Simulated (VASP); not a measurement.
K8Ag7Se8 (a cell with a defect), 23 atoms in the cell. The cell holds a defect, 23 atoms: a = 9.214 Å, b = 9.214 Å, c = 7.852 Å, α = 90.00°, β = 90.00°, γ = 90.00°. 

| Item | Value |
| --- | --- |
| Program | VASP 6.6.1 |
| Task | single point |
| Functional | PBE |
| Potentials or basis | VASP PAW PBE potentials, release 64 (K_sv, Ag, Se) |
| Cutoff | 400 eV |
| k mesh | 1 × 1 × 1 |
| Occupations | fermi-dirac, width 0.05 eV |
| Spin | no spin polarisation |
| Dipole correction | no |
| Charge | -1 |
| Further INCAR settings | ALGO = Normal; EDIFF = 1e-06; NBANDS = 116; NELECT = 198.0 |

Potentials or basis: VASP PAW PBE potentials, release 64 (K_sv, Ag, Se).

Command:

```bash
$ cat potpaw_PBE.64/K_sv/POTCAR potpaw_PBE.64/Ag/POTCAR potpaw_PBE.64/Se/POTCAR > POTCAR
$ mpirun -np 1 vasp_gam > vasp.out
```

Hardware: 1 thread of Intel Xeon 8481C, with other jobs on the host.

Problem. How long does it take, and how much memory?

Solution. Run time: 3.3 min on 1 thread of Intel Xeon 8481C, with other jobs on the host, peak memory 0.44 GiB. Counts: scf iterations 17, k points 1.
